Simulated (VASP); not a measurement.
# InSb (I-4m2) in VASP: a series of runs

InSb is run at these levels: PBEsol; tasks: single point.

Program: VASP 6.6.1. These are calculated values, not measurements. Logs are shortened: lines on timing, memory, paths and dates and some standing lists are left out, and cuts for length are marked.

### Step 1. The cell of the first run

The structure is tetragonal, space group I-4m2 (No. 119). Conventional cell: a = 4.593 Å, b = 4.593 Å, c = 6.618 Å, α = 90.00°, β = 90.00°, γ = 90.00°. In (site symmetry -4m2) has 4 Sb at 2.83 Å within 3.7 Å. Sb (site symmetry -4m2) has 4 In at 2.83 Å within 3.7 Å.

### Step 2. Single point, PBEsol (strained cell)

INCAR

```
SYSTEM = InSb
  PREC = Accurate
  ENCUT = 500
  EDIFF = 1E-6
  ISMEAR = 0
  SIGMA = 0.1
  LREAL = .FALSE.
  LASPH = .TRUE.
  NELM = 120
  ALGO = Normal
  ISIF = 2
  LWAVE = .FALSE.
  LCHARG = .FALSE.
  GGA = PS
  NBANDS = 16
  GGA_COMPAT = .FALSE.
```

KPOINTS

```
Automatic mesh
0
G
  10 10 10
  0 0 0
```

POSCAR

```
InSb
1.0
    0.0000000000      3.2477601613      3.3088848820
    3.2477601613      0.0000000000      3.3088848820
    3.2477601613      3.2477601613      0.0000000000
In Sb
1 1
Direct
    0.0000000000      0.0000000000      0.0000000000
    0.2500000000      0.2500000000      0.2500000000
```

Potentials or basis: VASP PAW PBE potentials, release 64 (In_d, Sb).

Run with:

```
$ cat potpaw_PBE.64/In_d/POTCAR potpaw_PBE.64/Sb/POTCAR > POTCAR
$ mpirun -np 1 vasp_std > vasp.out
```

OUTCAR:

```text
SYSTEM = InSb
   PREC = Accurate
   ENCUT = 500
   EDIFF = 1E-6
   ISMEAR = 0
   LREAL = .FALSE.
   LASPH = .TRUE.
   NELM = 120
   ISIF = 2
   GGA = PS

 ion  position               nearest neighbor table
   1  0.000  0.000  0.000-   2 2.83   2 2.83   2 2.83   2 2.83
   2  0.250  0.250  0.250-   1 2.83   1 2.83   1 2.83   1 2.83

  LATTYP: Found a body centered tetragonal cell.
 ALAT       =     4.5930264674
 C/A-ratio  =     1.4408298778

  Lattice vectors:

 A1 = (  -3.2477601613,   0.0000000000,   3.3088848820)
 A2 = (   3.2477601613,   0.0000000000,   3.3088848820)
 A3 = (   0.0000000000,   3.2477601613,  -3.3088848820)

Analysis of symmetry for initial positions (statically):
=====================================================================
 Subroutine PRICEL returns:
 Original cell was already a primitive cell.

 Routine SETGRP: Setting up the symmetry group for a
 body centered tetragonal supercell.

 Subroutine GETGRP returns: Found  8 space group operations
 (whereof  8 operations were pure point group operations)
 out of a pool of 16 trial point group operations.

The static configuration has the point symmetry D_2d.

Analysis of symmetry for dynamics (positions and initial velocities):
=====================================================================
 Subroutine PRICEL returns:
 Original cell was already a primitive cell.

 Routine SETGRP: Setting up the symmetry group for a
 body centered tetragonal supercell.

 Subroutine GETGRP returns: Found  8 space group operations
 (whereof  8 operations were pure point group operations)
 out of a pool of 16 trial point group operations.

The dynamic configuration has the point symmetry D_2d.

 Subroutine INISYM returns: Found  8 space group operations
 (whereof  8 operations are pure point group operations),
 and found     1 'primitive' translations

----------------------------------------------------------------------------------------

                                     Primitive cell

  volume of cell :      69.8039

  direct lattice vectors                    reciprocal lattice vectors
     0.000000000  3.247760161  3.308884882    -0.153952255  0.153952255  0.151108309
     3.247760161  0.000000000  3.308884882     0.153952255 -0.153952255  0.151108309
     3.247760161  3.247760161  0.000000000     0.153952255  0.153952255 -0.151108309

  length of vectors
     4.636449636  4.636449636  4.593026467     0.265021348  0.265021348  0.265021348

[... 75 lines left out ...]
   LNONCOLLINEAR =      F non collinear calculations
   LSORBIT =      F    spin-orbit coupling
   LASPH  =      T    aspherical Exc in radial PAW
   ENCUT  =  500.0 eV  36.75 Ry    6.06 a.u.   8.45  8.45  8.37*2*pi/ulx,y,z
   NELM   =    120;   NELMIN=  2; NELMDL= -5     # of ELM steps
   EDIFF  = 0.1E-05   stopping-criterion for ELM
   LREAL  =      F    real-space projection
   EDIFFG = 0.1E-04   stopping-criterion for IOM
   NSW    =      0    number of steps for IOM
   IBRION =     -1    ionic relax: 0-MD 1-quasi-New 2-CG
   NFREE  =      0    steps in history (QN), initial steepest desc. (CG)
   ISIF   =      2    stress and relaxation
   ISYM   =      2    0-nonsym 1-usesym 2-fastsym
   POTIM  = 0.5000    time-step for ionic-motion
   TEBEG  =    0.0;   TEEND  =   0.0 temperature during run
   PSTRESS=    0.0 pullay stress
   NELECT =      18.0000    total number of electrons
   NUPDOWN=      -1.0000    fix difference up-down
   EMIN   =  10.00;   EMAX   =-10.00  energy-range for DOS
   EFERMI =   0.00;   METHOD = LEGACY
   ISMEAR =     0;   SIGMA  =   0.10  broadening in eV -4-tet -1-fermi 0-gaus
   EFERMI_NEDOS =   21; number of points for ismear=-14 and -15
   IALGO  =     38    algorithm
   IMIX   =      4    mixing-type and parameters
     AMIX     =   0.40;   BMIX     =  1.00
     AMIX_MAG =   1.60;   BMIX_MAG =  1.00
  volume/ion in A,a.u.               =      34.90       235.53
  Fermi-wavevector in a.u.,A,eV,Ry     =   1.042011  1.969116 14.773040  1.085788
  Thomas-Fermi vector in A             =   2.176658
   LORBIT       =      0    0 simple, 1 ext, 2 COOP (PROOUT), +10 PAW based schemes
   GGA     = PS    functional components
   LHFCALC =     F    Hartree Fock is set to
   AEXX    =    0.0000 exact exchange contribution
   IVDW    =     0    specifies the selected vdW correction
   LEPSILON=     F    determine dielectric tensor
   LRPA    =     F    only Hartree local field effects (RPA)
 non-spin polarized calculation
 Gauss-broadening in eV      SIGMA  =   0.10
  energy-cutoff  :      500.00
  volume of cell :       69.80
 maximum number of plane-waves:      1812
 NGX is ok and might be reduce to    36

 number of electron      17.9999997 magnetization

 Free energy of the ion-electron system (eV)
  ---------------------------------------------------
  ext. energy  EPLUGINS =         0.00000000
  ---------------------------------------------------
  free energy    TOTEN  =        -7.69790796 eV

  energy without entropy =       -7.69771938  energy(sigma->0) =       -7.69781367

 E-fermi :   4.7402     XC(G=0):  -8.7578

 val. band max:        4.7195250851   @ k =   0.0000   0.0000   0.0000
 cond. band min:       5.1116894626   @ k =   0.5000  -0.0000   0.0000
 fundamental gap:      0.3921643775
 Fermi energy:         4.7401722592

 k-point     1 :       0.0000    0.0000    0.0000
  band No.  band energies     occupation
      1      -9.7999      2.00000
      2      -9.7962      2.00000
      3      -9.7962      2.00000
      4      -9.7194      2.00000
      5      -9.7170      2.00000
      6      -5.8954      2.00000
[... 433 lines left out ...]
      3      -9.7653      2.00000
      4      -9.7282      2.00000
      5      -9.7137      2.00000
      6      -4.6037      2.00000
[... 8 lines left out ...]
     15      14.2862      0.00000
     16      14.4762      0.00000

 [... further k-points ...]
[... 5 lines left out ...]
  --------------------------------------------------------------------------------------
  -------------------------------------------------------------------------------------
  Total       -0.0584109     -0.0584109     -0.2906467      0.0000000     -0.0000000      0.0000000
  in kB       -1.3406802     -1.3406802     -6.6710842      0.0000000     -0.0000000      0.0000000
  external PRESSURE =      -3.1174815 kB  Pullay stress =       0.0000000 kB

 VOLUME and BASIS-vectors are now :
 -----------------------------------------------------------------------------
  energy-cutoff  :      500.00
  volume of cell :       69.80
      direct lattice vectors                 reciprocal lattice vectors
     0.000000000  3.247760161  3.308884882    -0.153952255  0.153952255  0.151108309
     3.247760161  0.000000000  3.308884882     0.153952255 -0.153952255  0.151108309
     3.247760161  3.247760161  0.000000000     0.153952255  0.153952255 -0.151108309

 POSITION                                       TOTAL-FORCE (eV/Angst)
 -----------------------------------------------------------------------------------
      0.00000      0.00000      0.00000        -0.000000     -0.000000      0.000000
      1.62388      1.62388      1.65444         0.000000      0.000000     -0.000000
 -----------------------------------------------------------------------------------
    total drift:                                0.000000      0.000000     -0.000000

  FREE ENERGIE OF THE ION-ELECTRON SYSTEM (eV)
  ---------------------------------------------------
  free  energy   TOTEN  =        -7.6979079605 eV

  energy  without entropy=       -7.6977193800  energy(sigma->0) =       -7.69781367
```

OSZICAR:

```text
N       E                     dE             d eps       ncg     rms          rms(c)
DAV:   1     0.110867569992E+03    0.11087E+03   -0.76654E+03  3264   0.107E+03
DAV:   2    -0.573691318262E+00   -0.11144E+03   -0.10772E+03  3632   0.276E+02
DAV:   3    -0.763116421864E+01   -0.70575E+01   -0.70334E+01  4192   0.718E+01
DAV:   4    -0.782713080160E+01   -0.19597E+00   -0.19593E+00  4104   0.138E+01
DAV:   5    -0.783756287972E+01   -0.10432E-01   -0.10432E-01  4944   0.261E+00    0.388E+00
DAV:   6    -0.772003727333E+01    0.11753E+00   -0.17353E-01  4672   0.672E+00    0.220E+00
DAV:   7    -0.769824781370E+01    0.21789E-01   -0.64464E-02  4576   0.258E+00    0.593E-01
DAV:   8    -0.769749154351E+01    0.75627E-03   -0.73980E-03  4224   0.980E-01    0.242E-01
DAV:   9    -0.769791017210E+01   -0.41863E-03   -0.84164E-04  4016   0.254E-01    0.808E-02
DAV:  10    -0.769788727784E+01    0.22894E-04   -0.46547E-05  4352   0.485E-02    0.351E-02
DAV:  11    -0.769790739347E+01   -0.20116E-04   -0.35103E-05  3936   0.495E-02    0.228E-02
DAV:  12    -0.769790796054E+01   -0.56707E-06   -0.11441E-06  3104   0.877E-03
   1 F= -.76979080E+01 E0= -.76978137E+01  d E =-.188581E-03
```

stdout:

```text
POSCAR found type information on POSCAR InSb
 POSCAR found :  2 types and       2 ions
 scaLAPACK will be used
 -----------------------------------------------------------------------------
|                                                                             |
|                                                                             |
|     You enforced a specific xc type in the INCAR file but a different       |
|     I HOPE YOU KNOW WHAT YOU ARE DOING!                                     |
|                                                                             |
 -----------------------------------------------------------------------------

 LDA part: xc-table for (Slater+PW92), standard interpolation
 POSCAR, INCAR and KPOINTS ok, starting setup
 FFT: planning ... GRIDC
 FFT: planning ... GRID_SOFT
 FFT: planning ... GRID
 WAVECAR not read
 entering main loop
```

Wall time 71 s (1 thread of Intel Xeon (Emerald Rapids), shared host); peak memory 0.28 GiB.

Results:

| Item | Value |
| --- | --- |
| Free energy | -7.6979 eV |
| Pressure | -0.3 GPa |
| Band gap on the k mesh | zero (filled and empty bands touch) |

Stress tensor (GPa, compression positive):
```
-0.13  0.00  0.00
 0.00 -0.13  0.00
 0.00  0.00 -0.67
```

Caveat: the cell differs from its parent crystal (strained cell); semilocal functionals underestimate gaps, and a narrow one can read as zero; the PAW data sets were made with another functional, which shifts forces and pressure a little; spin-orbit coupling is left out, which moves the levels of the heavy elements.

### Step 3. Single point, PBEsol (strained cell)

INCAR

```
SYSTEM = InSb
  ALGO = Normal
  EDIFF = 1E-6
  ENCUT = 500
  GGA = PS
  GGA_COMPAT = .FALSE.
  ISIF = 2
  ISMEAR = 0
  LASPH = .TRUE.
  LCHARG = .TRUE.
  LELF = .TRUE.
  LREAL = .FALSE.
  LVHAR = .TRUE.
  LWAVE = .FALSE.
  NBANDS = 16
  NELM = 120
  PREC = Accurate
  SIGMA = 0.1
```

KPOINTS

```
k-points
0
G
  10 10 10
  0 0 0
```

POSCAR

```
InSb
1.0
    0.0000000000      3.2443939199      3.3088848820
    3.2443939199      0.0000000000      3.3088848820
    3.2443939199      3.2443939199      0.0000000000
In Sb
1 1
Direct
    0.0000000000      0.0000000000      0.0000000000
    0.2500000000      0.2500000000      0.2500000000
```

Potentials or basis: VASP PAW PBE potentials, release 64 (In_d, Sb).

Run with:

```
$ cat potpaw_PBE.64/In_d/POTCAR potpaw_PBE.64/Sb/POTCAR > POTCAR
$ mpirun -np 1 vasp_std > vasp.out
```

OUTCAR:

```text
SYSTEM = InSb
   EDIFF = 1E-6
   ENCUT = 500
   GGA = PS
   ISIF = 2
   ISMEAR = 0
   LASPH = .TRUE.
   LREAL = .FALSE.
   NELM = 120
   PREC = Accurate

 ion  position               nearest neighbor table
   1  0.000  0.000  0.000-   2 2.83   2 2.83   2 2.83   2 2.83
   2  0.250  0.250  0.250-   1 2.83   1 2.83   1 2.83   1 2.83

  LATTYP: Found a body centered tetragonal cell.
 ALAT       =     4.5882658832
 C/A-ratio  =     1.4423248200

  Lattice vectors:

 A1 = (  -3.2443939199,   0.0000000000,   3.3088848820)
[... 627 lines left out ...]
      4      -9.7106      2.00000
      5      -9.6961      2.00000
      6      -4.5918      2.00000
[... 8 lines left out ...]
     15      14.3157      0.00000
     16      14.5026      0.00000

 [... further k-points ...]
[... 5 lines left out ...]
  --------------------------------------------------------------------------------------
  -------------------------------------------------------------------------------------
  Total       -0.0165982     -0.0165982     -0.2616808      0.0000000      0.0000000      0.0000000
  in kB       -0.3817623     -0.3817623     -6.0187136      0.0000000      0.0000000      0.0000000
  external PRESSURE =      -2.2607461 kB  Pullay stress =       0.0000000 kB

 VOLUME and BASIS-vectors are now :
 -----------------------------------------------------------------------------
  energy-cutoff  :      500.00
  volume of cell :       69.66
      direct lattice vectors                 reciprocal lattice vectors
     0.000000000  3.244393920  3.308884882    -0.154111989  0.154111989  0.151108309
     3.244393920  0.000000000  3.308884882     0.154111989 -0.154111989  0.151108309
     3.244393920  3.244393920  0.000000000     0.154111989  0.154111989 -0.151108309

 POSITION                                       TOTAL-FORCE (eV/Angst)
 -----------------------------------------------------------------------------------
      0.00000      0.00000      0.00000        -0.000000     -0.000000      0.000000
      1.62220      1.62220      1.65444         0.000000      0.000000      0.000000
 -----------------------------------------------------------------------------------
    total drift:                                0.000000      0.000000     -0.000000

  FREE ENERGIE OF THE ION-ELECTRON SYSTEM (eV)
  ---------------------------------------------------
  free  energy   TOTEN  =        -7.6979616095 eV

  energy  without entropy=       -7.6977744961  energy(sigma->0) =       -7.69786805
```

OSZICAR:

```text
N       E                     dE             d eps       ncg     rms          rms(c)
DAV:   1     0.110174799836E+03    0.11017E+03   -0.77921E+03  3264   0.108E+03
DAV:   2    -0.853186796091E+00   -0.11103E+03   -0.10744E+03  3664   0.270E+02
DAV:   3    -0.763735827510E+01   -0.67842E+01   -0.67641E+01  4176   0.701E+01
DAV:   4    -0.782839523013E+01   -0.19104E+00   -0.19100E+00  4240   0.138E+01
DAV:   5    -0.783808573032E+01   -0.96905E-02   -0.96904E-02  4840   0.248E+00    0.389E+00
DAV:   6    -0.772022801100E+01    0.11786E+00   -0.17407E-01  4744   0.674E+00    0.221E+00
DAV:   7    -0.769830241967E+01    0.21926E-01   -0.64543E-02  4504   0.259E+00    0.594E-01
DAV:   8    -0.769754421213E+01    0.75821E-03   -0.73980E-03  4256   0.980E-01    0.245E-01
DAV:   9    -0.769796729903E+01   -0.42309E-03   -0.85891E-04  3992   0.251E-01    0.830E-02
DAV:  10    -0.769794132884E+01    0.25970E-04   -0.47701E-05  4320   0.481E-02    0.356E-02
DAV:  11    -0.769796101831E+01   -0.19689E-04   -0.35051E-05  3872   0.492E-02    0.229E-02
DAV:  12    -0.769796160946E+01   -0.59115E-06   -0.11195E-06  3256   0.818E-03
   1 F= -.76979616E+01 E0= -.76978681E+01  d E =-.187113E-03
```

Wall time 72 s (1 thread of Intel Xeon (Emerald Rapids), shared host); peak memory 0.28 GiB.

Results:

```yaml
Free_energy: -7.6980 eV
Pressure: -0.2 GPa
Band_gap_on_the_k_mesh: zero (filled and empty bands touch)
```

Levels at points of the mesh, in eV from the Fermi level:
```tsv
k point	band 7	band 8	band 9	band 10	band 11	band 12
(0.00, 0.00, 0.00)	-0.45	-0.12	-0.02	-0.02	2.87	2.87
(0.50, 0.00, 0.00)	-5.60	-1.09	-0.97	0.37	3.68	3.77
(0.50, 0.50, 0.00)	-5.96	-2.18	-2.18	1.31	1.32	7.92
(0.50, 0.00, 0.50)	-5.87	-2.29	-2.28	1.18	1.22	7.88
```

Caveat: the cell differs from its parent crystal (strained cell); semilocal functionals underestimate gaps, and a narrow one can read as zero; the PAW data sets were made with another functional, which shifts forces and pressure a little; spin-orbit coupling is left out, which moves the levels of the heavy elements.

The gap in the log of VASP goes by the Fermi energy; the results here count the filled bands.